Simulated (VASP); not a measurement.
# SbAs in VASP: notebook, part 2 of 2

VASP 6.6.1. The steps go on from the part before.

## Step 4: Single point, PBE+D3(BJ)

This run uses another cell than the first one.

The input, INCAR:

```
SYSTEM = SbAs
  PREC = Accurate
  ENCUT = 400
  EDIFF = 1E-6
  ISMEAR = 0
  SIGMA = 0.02
  LREAL = .FALSE.
  LASPH = .TRUE.
  NELM = 120
  ALGO = Normal
  ISIF = 2
  LWAVE = .FALSE.
  LCHARG = .FALSE.
  LDIPOL = .TRUE.
  IDIPOL = 3
  DIPOL = 0.5 0.5 0.500
  GGA = PE
  IVDW = 12
  NBANDS = 12
  GGA_COMPAT = .FALSE.
  NELMDL = -8
```

The input, KPOINTS:

```
regular mesh
0
G
  9 9 1
  0 0 0
```

The input, POSCAR:

```
SbAs
1.0
    4.0150000000      0.0000000000      0.0000000000
   -2.0075000000      3.4770919962      0.0000000000
    0.0000000000      0.0000000000     28.0000000000
As Sb
1 1
Direct
    0.3333333333      0.6666666667      0.5406964286
    0.6666666667      0.3333333333      0.4593035714
```

Potentials or basis: VASP PAW PBE potentials, release 64 (As, Sb).

Run with:

```
cat potpaw_PBE.64/As/POTCAR potpaw_PBE.64/Sb/POTCAR > POTCAR
mpirun -np 1 vasp_std > vasp.out
```

OUTCAR:

```text
SYSTEM = SbAs
   PREC = Accurate
   ENCUT = 400
   EDIFF = 1E-6
   ISMEAR = 0
   LREAL = .FALSE.
   LASPH = .TRUE.
   NELM = 120
   ISIF = 2
   GGA = PE
   IVDW = 12
   NELMDL = -8
 IVDW          = 12

 ion  position               nearest neighbor table
   1  0.333  0.667  0.541-   2 3.25   2 3.25   2 3.25
   2  0.667  0.333  0.459-   1 3.25   1 3.25   1 3.25

  LATTYP: Found a hexagonal cell.
 ALAT       =     4.0150000000
 C/A-ratio  =     6.9738480697

  Lattice vectors:

 A1 = (   4.0150000000,   0.0000000000,   0.0000000000)
 A2 = (  -2.0075000000,   3.4770919962,   0.0000000000)
 A3 = (   0.0000000000,   0.0000000000,  28.0000000000)

Analysis of symmetry for initial positions (statically):
=====================================================================
 Subroutine PRICEL returns:
 Original cell was already a primitive cell.

 Routine SETGRP: Setting up the symmetry group for a
 hexagonal supercell.

 Subroutine GETGRP returns: Found  6 space group operations
 (whereof  6 operations were pure point group operations)
 out of a pool of 24 trial point group operations.

The static configuration has the point symmetry C_3v.

Analysis of symmetry for dynamics (positions and initial velocities):
=====================================================================
 Subroutine PRICEL returns:
 Original cell was already a primitive cell.

 Routine SETGRP: Setting up the symmetry group for a
 hexagonal supercell.

 Subroutine GETGRP returns: Found  6 space group operations
 (whereof  6 operations were pure point group operations)
 out of a pool of 24 trial point group operations.

The dynamic configuration has the point symmetry C_3v.

 Subroutine INISYM returns: Found  6 space group operations
 (whereof  6 operations are pure point group operations),
 and found     1 'primitive' translations

----------------------------------------------------------------------------------------

                                     Primitive cell

  volume of cell :     390.8947

  direct lattice vectors                    reciprocal lattice vectors
     4.015000000  0.000000000  0.000000000     0.249066002  0.143798324  0.000000000
    -2.007500000  3.477091996  0.000000000     0.000000000  0.287596647  0.000000000
     0.000000000  0.000000000 28.000000000     0.000000000  0.000000000  0.035714286

  length of vectors
     4.015000000  4.015000000 28.000000000     0.287596647  0.287596647  0.035714286

  position of ions in fractional coordinates (direct lattice)
     0.333333333  0.666666667  0.540696429
     0.666666667  0.333333333  0.459303571

  ion indices of the primitive-cell ions
   primitive index   ion index
                 1           1
                 2           2

----------------------------------------------------------------------------------------

 KPOINTS: regular mesh

Automatic generation of k-mesh.
 Grid dimensions read from file:
 generate k-points for:    9    9    1

 Generating k-lattice:

  Cartesian coordinates                     Fractional coordinates (reciprocal lattice)
     0.027674000  0.015977592  0.000000000     0.111111111 -0.000000000  0.000000000
     0.000000000  0.031955183  0.000000000     0.000000000  0.111111111  0.000000000
     0.000000000  0.000000000  0.035714286     0.000000000  0.000000000  1.000000000

  Length of vectors
     0.031955183  0.031955183  0.035714286

[... 30 lines left out ...]
 SYSTEM =  SbAs
   PREC   = accura    normal or accurate (medium, high low for compatibility)
   ISTART =      0    job   : 0-new  1-cont  2-samecut
   ICHARG =      2    charge: 1-file 2-atom 10-const
   ISPIN  =      1    spin polarized calculation?
   LNONCOLLINEAR =      F non collinear calculations
   LSORBIT =      F    spin-orbit coupling
   LASPH  =      T    aspherical Exc in radial PAW
   ENCUT  =  400.0 eV  29.40 Ry    5.42 a.u.   6.55  6.55 45.66*2*pi/ulx,y,z
   NELM   =    120;   NELMIN=  2; NELMDL= -8     # of ELM steps
   EDIFF  = 0.1E-05   stopping-criterion for ELM
   LREAL  =      F    real-space projection
   EDIFFG = 0.1E-04   stopping-criterion for IOM
   NSW    =      0    number of steps for IOM
   IBRION =     -1    ionic relax: 0-MD 1-quasi-New 2-CG
   NFREE  =      0    steps in history (QN), initial steepest desc. (CG)
   ISIF   =      2    stress and relaxation
   ISYM   =      2    0-nonsym 1-usesym 2-fastsym
   POTIM  = 0.5000    time-step for ionic-motion
   TEBEG  =    0.0;   TEEND  =   0.0 temperature during run
   PSTRESS=    0.0 pullay stress
   NELECT =      10.0000    total number of electrons
   NUPDOWN=      -1.0000    fix difference up-down
   EMIN   =  10.00;   EMAX   =-10.00  energy-range for DOS
   EFERMI =   0.00;   METHOD = LEGACY
   ISMEAR =     0;   SIGMA  =   0.02  broadening in eV -4-tet -1-fermi 0-gaus
   EFERMI_NEDOS =   21; number of points for ismear=-14 and -15
   IALGO  =     38    algorithm
   IMIX   =      4    mixing-type and parameters
     AMIX     =   0.40;   BMIX     =  1.00
     AMIX_MAG =   1.60;   BMIX_MAG =  1.00
  volume/ion in A,a.u.               =     195.45      1318.94
  Fermi-wavevector in a.u.,A,eV,Ry     =   0.482379  0.911564  3.165931  0.232689
  Thomas-Fermi vector in A             =   1.480976
   LORBIT       =      0    0 simple, 1 ext, 2 COOP (PROOUT), +10 PAW based schemes
   GGA     = PE    functional components
   LHFCALC =     F    Hartree Fock is set to
   AEXX    =    0.0000 exact exchange contribution
   IVDW    =    12    specifies the selected vdW correction
   LEPSILON=     F    determine dielectric tensor
   LRPA    =     F    only Hartree local field effects (RPA)
 non-spin polarized calculation
 Gauss-broadening in eV      SIGMA  =   0.02
  energy-cutoff  :      400.00
  volume of cell :      390.89
 maximum number of plane-waves:      7195
 NGX is ok and might be reduce to    28
   NGX = 13   NGY = 13   NGZ = 91

 dipolmoment           0.000000      0.000000     -0.000013 electrons x Angstroem

 number of electron      10.0000000 magnetization

 dipolmoment           0.000000      0.000000      0.038581 electrons x Angstroem

 Free energy of the ion-electron system (eV)
  ---------------------------------------------------
  ext. energy  EPLUGINS =         0.00000000
  ---------------------------------------------------
  free energy    TOTEN  =        -6.66846755 eV

  energy without entropy =       -6.66846722  energy(sigma->0) =       -6.66846739

 E-fermi :  -2.7420     XC(G=0):  -2.0537

 val. band max:       -2.8005270785   @ k =   0.2222  -0.0000   0.0000
 cond. band min:      -2.6813256646   @ k =   0.3333   0.2222   0.0000
 fundamental gap:      0.1192014139
 Fermi energy:        -2.7420326309

 k-point     1 :       0.0000    0.0000    0.0000
  band No.  band energies     occupation
      1     -13.7555      2.00000
      2     -11.4699      2.00000
      3      -4.8803      2.00000
      4      -2.2045      0.00000
      5      -2.2045      0.00000
      6      -1.8461      0.00000
      7      -0.6981      0.00000
      8      -0.6981      0.00000
      9       0.7633      0.00000
     10       1.2954      0.00000
     11       1.3330      0.00000
     12       1.8757      0.00000
[... 151 lines left out ...]
 k-point    12 :       0.3333    0.3333    0.0000
  band No.  band energies     occupation
      1     -12.4847      2.00000
      2     -11.0759      2.00000
      3      -5.4004      2.00000
      4      -5.1510      2.00000
      5      -4.8469      2.00000
      6      -2.9810      2.00000
      7      -1.7547      0.00000
      8      -1.2976      0.00000
      9       3.0609      0.00000
     10       3.8126      0.00000
     11       4.3686      0.00000
     12       4.6053      0.00000

------------------------ aborting loop because EDIFF is reached ----------------------------------------

 vacuum level on the upper side and lower side of the slab       (xc-potential included)         0.238        -0.251

 Edisp (eV)   -0.41381

 E8    (eV) :    -0.1982

  FORCE on cell =-STRESS in cart. coord.  units (eV):
  Direction    XX          YY          ZZ          XY          YZ          ZX
  --------------------------------------------------------------------------------------
  -------------------------------------------------------------------------------------
  Total      -3.58138    -3.58138    -7.45159    -0.00000     0.00000     0.00000
  in kB     -14.67917   -14.67917   -30.54216    -0.00000     0.00000     0.00000
  external pressure =      -19.97 kB  Pullay stress =        0.00 kB

 VOLUME and BASIS-vectors are now :
 -----------------------------------------------------------------------------
  energy-cutoff  :      400.00
  volume of cell :      390.89
      direct lattice vectors                 reciprocal lattice vectors
     4.015000000  0.000000000  0.000000000     0.249066002  0.143798324  0.000000000
    -2.007500000  3.477091996  0.000000000     0.000000000  0.287596647  0.000000000
     0.000000000  0.000000000 28.000000000     0.000000000  0.000000000  0.035714286

 POSITION                                       TOTAL-FORCE (eV/Angst)
 -----------------------------------------------------------------------------------
     -0.00000      2.31806     15.13950         0.000000     -0.000000     -3.267481
      2.00750      1.15903     12.86050        -0.000000      0.000000      3.267481
 -----------------------------------------------------------------------------------
    total drift:                                0.000000     -0.000000     -0.000028

  FREE ENERGIE OF THE ION-ELECTRON SYSTEM (eV)
  ---------------------------------------------------
  free  energy   TOTEN  =        -7.0822806319 eV

  energy  without entropy=       -7.0822803041  energy(sigma->0) =       -7.08228047

 vacuum level on the upper side and lower side of the slab         1.599         1.099
```

Wall time 2.4 min (1 thread of AMD EPYC 7R43 (Zen 3), shared host); peak memory 0.34 GiB.

Results:

* Free energy: -7.0823 eV
* Largest force: 3.267 eV/Å
* Band gap on the k mesh: zero (bands 5 and 6 overlap by 0.78 eV)
* Dispersion energy per atom: -0.207 eV

Forces on the atoms (eV/Å):
```
As   0.000  0.000 -3.267
Sb   0.000  0.000  3.267
```

Levels at points of the mesh, in eV from the Fermi level:
```csv
k point,band 2,band 3,band 4,band 5,band 6,band 7,band 8,band 9
"(0.00, 0.00, 0.00)",-8.73,-2.14,0.54,0.54,0.90,2.04,2.04,3.51
```

Caveat: spin-orbit coupling is left out, which moves the levels of the heavy elements.

## Step 5: The runs side by side

```csv
cell,gap on the mesh (eV),largest force (eV/Å)
"a = 3.769, b = 3.769, c = 28.000 Å, angles 90.0, 90.0, 120.0°, 2 atoms, atomic positions A",none,2.47
"a = 3.646, b = 3.646, c = 28.000 Å, angles 90.0, 90.0, 120.0°, 2 atoms, atomic positions B",none,8.10
"a = 4.015, b = 4.015, c = 28.000 Å, angles 90.0, 90.0, 120.0°, 2 atoms, atomic positions A",none,3.27
```

Alike in all rows: task single point; level PBE+D3(BJ); potentials or basis VASP PAW PBE potentials, release 64 (As, Sb); no spin polarisation; k mesh 9 × 9 × 1; cutoff (eV) 400; smearing gaussian 0.02 eV.

Caveats: spin-orbit coupling is left out, which moves the levels of the heavy elements.

Total energies depend on the potentials used, so only differences within one code and one set of settings carry meaning.

The gap in the log of VASP goes by the Fermi energy; the results here count the filled bands.